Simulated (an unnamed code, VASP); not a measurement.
Two plane-wave programs on NaTa3O2

```
Na Ta O
1.0
     2.32822    1.34420    4.76635
    -2.32822    1.34420    4.76635
     0.00000   -2.68839    4.76635
Na Ta O
1 3 2
Direct
  0.50000 0.50000 0.50000
  0.20631 0.20631 0.20631
  0.79369 0.79369 0.79369
  0.00000 0.00000 0.00000
  0.66077 0.66077 0.66077
  0.33923 0.33923 0.33923
```

Alike in both runs: functional PBE; k mesh 4 × 4 × 4; occupations gaussian, width 0.2 eV; no spin polarisation.

The unnamed code relaxed the structure, and its values are those at the end. VASP's run is a single point on that final structure, the one shown.

|  | VASP | unnamed code |
| --- | --- | --- |
| version | VASP 6.6.1 | unnamed code |
| potentials or method | VASP PAW PBE potentials, release 64 (Na_pv, Ta_pv, O) | scalar-relativistic, plane waves, PAW |
| plane-wave cutoff (eV) | 600 | 420 |
| valence electrons in the cell | 52 | 60 |

```csv
,VASP,unnamed code,unnamed code less VASP
gap on the k mesh at the Fermi level (eV),none,none,-
pressure (GPa),0.6,0.4,-0.23
rms of the force components (eV/Å),0.065,0.003,-0.0622
```

A gap of «none» marks a metal or a gap that the smearing closes. VASP's potentials hold 52 valence electrons a cell and the unnamed code's 60, so a difference there can come from the potentials and not from the codes.

The k mesh is coarse, so the values compare programs but aren't converged. Spin-orbit coupling is off throughout.

Time and hardware:

- unnamed code: 59 s of wall time on 1 thread of an Intel Xeon at 2.5 GHz (Skylake/Cascade Lake), started by `dft run input.yaml --threads 1 --pin off --max-ram 2560MiB --backend cpu --events-out ev --progress --plain --runs-dir out`.

Each run was timed once on a host shared with other jobs, which can slow it. The unnamed code's time covers its whole relaxation, of 11 steps. The unnamed code was a development build.
